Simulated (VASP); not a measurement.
# Br (Cmce) in VASP: further runs, part 2 of 2

VASP 6.6.1.

### 4 Single point, revPBE (60.38 Å³/atom)

This run uses another cell than the first one, of 60.38 Å³/atom.

Contents of INCAR:

```
SYSTEM = Br
ALGO = Normal
EDIFF = 1E-6
ENCUT = 520
GGA = RE
ISIF = 2
ISMEAR = -1
LASPH = .TRUE.
LCHARG = .FALSE.
LREAL = .FALSE.
LWAVE = .FALSE.
NBANDS = 22
NELM = 80
PREC = Accurate
SIGMA = 0.05
```

Contents of KPOINTS:

```
k-points
0
G
  7 7 4
  0 0 0
```

Contents of POSCAR:

```
Br
1.0
    5.4228132324     -2.4196648878      0.0000000000
    5.4228132324      2.4196648878      0.0000000000
    0.0000000000      0.0000000000      9.2032824301
Br
4
Direct
    0.8766682431      0.1233317569      0.1143950239
    0.6233317569      0.3766682431      0.6143950239
    0.1233317569      0.8766682431      0.8856049761
    0.3766682431      0.6233317569      0.3856049761
```

Potentials or basis: VASP PAW PBE potentials, release 64 (Br).

The run is started by

```
> cat potpaw_PBE.64/Br/POTCAR > POTCAR
> mpirun -np 1 vasp_std > vasp.out
```

OUTCAR:

```text
SYSTEM = Br
   EDIFF = 1E-6
   ENCUT = 520
   GGA = RE
   ISIF = 2
   ISMEAR = -1
   LASPH = .TRUE.
   LREAL = .FALSE.
   NELM = 80
   PREC = Accurate

 ion  position               nearest neighbor table
   1  0.877  0.123  0.114-   3 2.42
   2  0.623  0.377  0.614-   4 2.42
   3  0.123  0.877  0.886-   1 2.42
   4  0.377  0.623  0.386-   2 2.42

  LATTYP: Found a base centered orthorhombic cell.
 ALAT       =     4.8393297756
 B/A-ratio  =     2.2411422589
 C/A-ratio  =     1.9017679838

  Lattice vectors:

 A1 = (  -5.4228132324,  -2.4196648878,   0.0000000000)
 A2 = (   5.4228132324,  -2.4196648878,   0.0000000000)
 A3 = (   0.0000000000,   0.0000000000,   9.2032824301)

Analysis of symmetry for initial positions (statically):
=====================================================================
 Subroutine PRICEL returns:
 Original cell was already a primitive cell.

 Routine SETGRP: Setting up the symmetry group for a
 base centered orthorhombic supercell.

 Subroutine GETGRP returns: Found  8 space group operations
 (whereof  4 operations were pure point group operations)
 out of a pool of  8 trial point group operations.

The static configuration has the point symmetry C_2h.
 The point group associated with its full space group is D_2h.

Analysis of symmetry for dynamics (positions and initial velocities):
=====================================================================
 Subroutine PRICEL returns:
 Original cell was already a primitive cell.

 Routine SETGRP: Setting up the symmetry group for a
 base centered orthorhombic supercell.

 Subroutine GETGRP returns: Found  8 space group operations
 (whereof  4 operations were pure point group operations)
 out of a pool of  8 trial point group operations.

The dynamic configuration has the point symmetry C_2h.
 The point group associated with its full space group is D_2h.

 Subroutine INISYM returns: Found  8 space group operations
 (whereof  4 operations are pure point group operations),
 and found     1 'primitive' translations

----------------------------------------------------------------------------------------

                                     Primitive cell

  volume of cell :     241.5197

  direct lattice vectors                    reciprocal lattice vectors
     5.422813232 -2.419664888  0.000000000     0.092203065 -0.206640185  0.000000000
     5.422813232  2.419664888  0.000000000     0.092203065  0.206640185  0.000000000
     0.000000000  0.000000000  9.203282430     0.000000000  0.000000000  0.108656885

  length of vectors
     5.938154724  5.938154724  9.203282430     0.226277642  0.226277642  0.108656885

  position of ions in fractional coordinates (direct lattice)
     0.876668243  0.123331757  0.114395024
     0.623331757  0.376668243  0.614395024
     0.123331757  0.876668243  0.885604976
     0.376668243  0.623331757  0.385604976

  ion indices of the primitive-cell ions
   primitive index   ion index
                 1           1
                 2           2
                 3           3
                 4           4

----------------------------------------------------------------------------------------

 KPOINTS: k-points

Automatic generation of k-mesh.
 Grid dimensions read from file:
 generate k-points for:    7    7    4

 Generating k-lattice:

  Cartesian coordinates                     Fractional coordinates (reciprocal lattice)
     0.013171866 -0.029520026  0.000000000     0.142857143 -0.000000000  0.000000000
     0.013171866  0.029520026  0.000000000    -0.000000000  0.142857143  0.000000000
     0.000000000  0.000000000  0.027164221     0.000000000  0.000000000  0.250000000

  Length of vectors
     0.032325377  0.032325377  0.027164221

  Shift w.r.t. Gamma in fractional coordinates (k-lattice)
     0.000000000  0.000000000  0.000000000

 Subroutine IBZKPT returns following result:
 ===========================================

 Found     48 irreducible k-points:

 Following reciprocal coordinates:
            Coordinates               Weight
  0.000000  0.000000  0.000000      1.000000
  0.142857  0.000000  0.000000      4.000000
  0.285714  0.000000  0.000000      4.000000
  0.428571 -0.000000  0.000000      4.000000
  0.142857  0.142857  0.000000      2.000000
  0.285714  0.142857  0.000000      4.000000
[... 16 lines left out ...]
  0.428571  0.142857  0.250000      8.000000
 -0.428571  0.142857  0.250000      8.000000
 [... further k-points ...]
   k-points           NKPTS =     48   k-points in BZ     NKDIM =     48   number of bands    NBANDS=     22
   number of dos      NEDOS =    301   number of ions     NIONS =      4
   total plane-waves  NPLWV = 161280
   dimension x,y,z NGX =    48 NGY =   48 NGZ =   70
   dimension x,y,z NGXF=    96 NGYF=   96 NGZF=  140
   ions per type =               4
   NGX,Y,Z   is equivalent  to a cutoff of  13.44, 13.44, 12.64 a.u.
   NGXF,Y,Z  is equivalent  to a cutoff of  26.88, 26.88, 25.29 a.u.
 SYSTEM =  Br
   PREC   = accura    normal or accurate (medium, high low for compatibility)
   ISTART =      0    job   : 0-new  1-cont  2-samecut
   ICHARG =      2    charge: 1-file 2-atom 10-const
   ISPIN  =      1    spin polarized calculation?
   LNONCOLLINEAR =      F non collinear calculations
   LSORBIT =      F    spin-orbit coupling
   LASPH  =      T    aspherical Exc in radial PAW
   ENCUT  =  520.0 eV  38.22 Ry    6.18 a.u.  11.04 11.04 17.11*2*pi/ulx,y,z
   NELM   =     80;   NELMIN=  2; NELMDL= -5     # of ELM steps
   EDIFF  = 0.1E-05   stopping-criterion for ELM
   LREAL  =      F    real-space projection
   EDIFFG = 0.1E-04   stopping-criterion for IOM
   NSW    =      0    number of steps for IOM
   IBRION =     -1    ionic relax: 0-MD 1-quasi-New 2-CG
   NFREE  =      0    steps in history (QN), initial steepest desc. (CG)
   ISIF   =      2    stress and relaxation
   ISYM   =      2    0-nonsym 1-usesym 2-fastsym
   POTIM  = 0.5000    time-step for ionic-motion
   TEBEG  =    0.0;   TEEND  =   0.0 temperature during run
   PSTRESS=    0.0 pullay stress
   NELECT =      28.0000    total number of electrons
   NUPDOWN=      -1.0000    fix difference up-down
   EMIN   =  10.00;   EMAX   =-10.00  energy-range for DOS
   EFERMI =   0.00;   METHOD = LEGACY
   ISMEAR =    -1;   SIGMA  =   0.05  broadening in eV -4-tet -1-fermi 0-gaus
   EFERMI_NEDOS =   21; number of points for ismear=-14 and -15
   IALGO  =     38    algorithm
   IMIX   =      4    mixing-type and parameters
     AMIX     =   0.40;   BMIX     =  1.00
     AMIX_MAG =   1.60;   BMIX_MAG =  1.00
  volume/ion in A,a.u.               =      60.38       407.46
  Fermi-wavevector in a.u.,A,eV,Ry     =   0.798258  1.508489  8.669849  0.637216
  Thomas-Fermi vector in A             =   1.905134
   LORBIT       =      0    0 simple, 1 ext, 2 COOP (PROOUT), +10 PAW based schemes
   GGA     = RE    functional components
   LHFCALC =     F    Hartree Fock is set to
   AEXX    =    0.0000 exact exchange contribution
   IVDW    =     0    specifies the selected vdW correction
   LEPSILON=     F    determine dielectric tensor
   LRPA    =     F    only Hartree local field effects (RPA)
 non-spin polarized calculation
  energy-cutoff  :      520.00
  volume of cell :      241.52
 maximum number of plane-waves:      6531
 NGX is ok and might be reduce to    48

 number of electron      28.0000000 magnetization

 Free energy of the ion-electron system (eV)
  ---------------------------------------------------
  ext. energy  EPLUGINS =         0.00000000
  ---------------------------------------------------
  free energy    TOTEN  =        -5.77981904 eV

  energy without entropy =       -5.77981879  energy(sigma->0) =       -5.77981891

 E-fermi :  -2.5867     XC(G=0):  -5.2744

 val. band max:       -3.3079578996   @ k =   0.0000   0.0000   0.0000
 cond. band min:      -1.8964797714   @ k =   0.0000   0.0000   0.0000
 fundamental gap:      1.4114781282
 Fermi energy:        -2.5866690118

 k-point     1 :       0.0000    0.0000    0.0000
  band No.  band energies     occupation
      1     -18.2886      2.00000
      2     -18.0498      2.00000
      3     -16.2089      2.00000
      4     -15.7797      2.00000
      5      -7.4958      2.00000
      6      -6.8382      2.00000
[... 14 lines left out ...]
     21       5.6144      0.00000
     22       5.8556      0.00000
[... 552 lines left out ...]
  band No.  band energies     occupation
      1     -18.1575      2.00000
      2     -18.1197      2.00000
      3     -16.0488      2.00000
      4     -15.9828      2.00000
      5      -7.3701      2.00000
      6      -7.2702      2.00000
[... 14 lines left out ...]
     21       5.7253      0.00000
     22       6.2960      0.00000

 [... further k-points ...]
[... 5 lines left out ...]
  --------------------------------------------------------------------------------------
  -------------------------------------------------------------------------------------
  Total        0.0157433     -1.1159529     -2.8631321      0.0000000      0.0000000      0.0000000
  in kB        0.1044371     -7.4029333    -18.9932531      0.0000000      0.0000000      0.0000000
  external PRESSURE =      -8.7639164 kB  Pullay stress =       0.0000000 kB

 VOLUME and BASIS-vectors are now :
 -----------------------------------------------------------------------------
  energy-cutoff  :      520.00
  volume of cell :      241.52
      direct lattice vectors                 reciprocal lattice vectors
     5.422813232 -2.419664888  0.000000000     0.092203065 -0.206640185  0.000000000
     5.422813232  2.419664888  0.000000000     0.092203065  0.206640185  0.000000000
     0.000000000  0.000000000  9.203282430     0.000000000  0.000000000  0.108656885

 POSITION                                       TOTAL-FORCE (eV/Angst)
 -----------------------------------------------------------------------------------
      5.42281     -1.82282      1.05281         0.000000     -0.328694     -0.515732
      5.42281     -0.59684      5.65445         0.000000      0.328694     -0.515732
      5.42281      1.82282      8.15047         0.000000      0.328694      0.515732
      5.42281      0.59684      3.54883         0.000000     -0.328694      0.515732
 -----------------------------------------------------------------------------------
    total drift:                               -0.000000     -0.000000     -0.000000

  FREE ENERGIE OF THE ION-ELECTRON SYSTEM (eV)
  ---------------------------------------------------
  free  energy   TOTEN  =        -5.7798190390 eV

  energy  without entropy=       -5.7798187879  energy(sigma->0) =       -5.77981891
```

OSZICAR:

```text
N       E                     dE             d eps       ncg     rms          rms(c)
DAV:   1     0.197602214452E+03    0.19760E+03   -0.99724E+03  2112   0.974E+02
DAV:   2     0.163101174331E+02   -0.18129E+03   -0.17572E+03  3096   0.171E+02
DAV:   3    -0.588943366818E+01   -0.22200E+02   -0.22121E+02  2640   0.688E+01
DAV:   4    -0.623582781692E+01   -0.34639E+00   -0.34625E+00  2626   0.105E+01
DAV:   5    -0.623937514513E+01   -0.35473E-02   -0.35470E-02  2704   0.105E+00    0.806E+00
DAV:   6    -0.590504859649E+01    0.33433E+00   -0.23127E-01  2520   0.239E+00    0.527E+00
DAV:   7    -0.578598203831E+01    0.11907E+00   -0.48474E-01  2436   0.345E+00    0.607E-01
DAV:   8    -0.577979459496E+01    0.61874E-02   -0.42319E-02  2280   0.102E+00    0.243E-01
DAV:   9    -0.577981407103E+01   -0.19476E-04   -0.78026E-04  2648   0.176E-01    0.653E-02
DAV:  10    -0.577983963554E+01   -0.25565E-04   -0.42395E-04  2328   0.121E-01    0.773E-02
DAV:  11    -0.577982828948E+01    0.11346E-04   -0.45104E-05  2832   0.346E-02    0.119E-02
DAV:  12    -0.577982355428E+01    0.47352E-05   -0.73033E-06  2506   0.153E-02    0.130E-02
DAV:  13    -0.577981929270E+01    0.42616E-05   -0.81801E-06  2324   0.174E-02    0.837E-03
DAV:  14    -0.577981903899E+01    0.25372E-06   -0.69200E-07  1836   0.492E-03
   1 F= -.57798190E+01 E0= -.57798189E+01  d E =-.251080E-06
```

Wall time 3.1 min (1 thread of Intel Xeon 6975P-C (Granite Rapids), shared host); peak memory 0.49 GiB.

Results:

```
Free energy            : -5.7798 eV
Pressure               : -0.9 GPa
Largest force          : 0.612 eV/Å
Band gap on the k mesh : 1.41 eV
```

Forces on the atoms (eV/Å):
```
Br   0.000 -0.329 -0.516
Br   0.000  0.329 -0.516
Br   0.000  0.329  0.516
Br   0.000 -0.329  0.516
```

Levels at points of the mesh, in eV from the valence-band top:
```csv
k point,band 10,band 11,band 12,band 13,band 14,band 15,band 16,band 17,band 18,band 19
"(0.00, 0.00, 0.00)",-1.71,-0.81,-0.48,-0.14,0.00,1.41,2.03,5.51,6.80,7.66
"(0.00, 0.00, 0.50)",-1.73,-0.58,-0.58,-0.22,-0.22,1.69,1.69,6.05,6.05,8.47
```

Caveat: this functional lacks dispersion, which holds the molecules together, so the pressure and a relaxed volume are unreliable; the PAW data sets were made with another functional, which shifts forces and pressure a little. A k mesh can miss the band edges.

### 5 Single point, revPBE (62.62 Å³/atom)

This run uses another cell than the first one, of 62.62 Å³/atom.

Contents of INCAR:

```
PREC     = Accurate       # precision mode
ENCUT    = 520            # plane-wave cutoff, eV
EDIFF    = 1E-6           # SCF threshold, eV
ISMEAR   = -1             # smearing method
SIGMA    = 0.05           # smearing width, eV
LREAL    = F              # projectors in reciprocal space
LASPH    = T              # aspherical terms in the spheres
NELM     = 60             # most SCF steps
ALGO     = Normal         # electronic algorithm
ISIF     = 2              # what is computed and relaxed
LWAVE    = F              # write WAVECAR
LCHARG   = F              # write CHGCAR
GGA      = RE             # functional
NBANDS   = 22             # bands
```

Contents of KPOINTS:

```
Automatic mesh
0
Gamma
  7 7 4
```

Contents of POSCAR:

```
Br
1.0
    5.4889516193     -2.4491759047      0.0000000000
    5.4889516193      2.4491759047      0.0000000000
    0.0000000000      0.0000000000      9.3155286441
Br
4
Direct
    0.8766682431      0.1233317569      0.1143950239
    0.6233317569      0.3766682431      0.6143950239
    0.1233317569      0.8766682431      0.8856049761
    0.3766682431      0.6233317569      0.3856049761
```

The run is started by

```
> cat potpaw_PBE.64/Br/POTCAR > POTCAR
> mpirun -np 1 vasp_std > vasp.out
```

Wall time 2.9 min (1 thread of Intel Xeon 6975P-C (Granite Rapids), shared host); peak memory 0.5 GiB.

The run converged. Its results:

```yaml
Free_energy: -5.7220 eV
Pressure: -1.2 GPa
Largest_force: 0.853 eV/Å
Band_gap_on_the_k_mesh: 1.32 eV
```

Forces in eV/Å, atoms in the order of the input:
```
Br   0.000 -0.456 -0.721
Br   0.000  0.456 -0.721
Br   0.000  0.456  0.721
Br   0.000 -0.456  0.721
```

Stress tensor (GPa, compression positive):
```
 0.00  0.00  0.00
 0.00 -1.00  0.00
 0.00  0.00 -2.57
```

Levels at points of the mesh, in eV from the valence-band top:
```tsv
k point	band 12	band 13	band 14	band 15	band 16	band 17
(0.00, 0.00, 0.00)	-0.45	-0.13	0.00	1.32	1.92	5.55
(0.00, 0.00, 0.50)	-0.54	-0.20	-0.20	1.59	1.59	6.08
```

Caveat: this functional lacks dispersion, which holds the molecules together, so the pressure and a relaxed volume are unreliable; the PAW data sets were made with another functional, which shifts forces and pressure a little.

### 6 Summary

```csv
cell,gap on the mesh (eV),pressure (GPa),largest force (eV/Å)
"a = 5.788, b = 5.788, c = 8.970 Å, angles 90.0, 90.0, 48.1°, 4 atoms",1.61,0.0,-
"a = 5.864, b = 5.864, c = 9.088 Å, angles 90.0, 90.0, 48.1°, 4 atoms",1.51,-0.5,0.33
"a = 5.938, b = 5.938, c = 9.203 Å, angles 90.0, 90.0, 48.1°, 4 atoms",1.41,-0.9,0.61
"a = 6.011, b = 6.011, c = 9.316 Å, angles 90.0, 90.0, 48.1°, 4 atoms",1.32,-1.2,0.85
```

Alike in all rows: task single point; level revPBE; potentials or basis VASP PAW PBE potentials, release 64 (Br); no spin polarisation; k mesh 7 × 7 × 4; cutoff (eV) 520; smearing fermi-dirac 0.05 eV.

Caveats: this functional lacks dispersion, which holds the molecules together, so the pressure and a relaxed volume are unreliable; the PAW data sets were made with another functional, which shifts forces and pressure a little.

Total energies depend on the potentials used, so only differences within one code and one set of settings carry meaning.
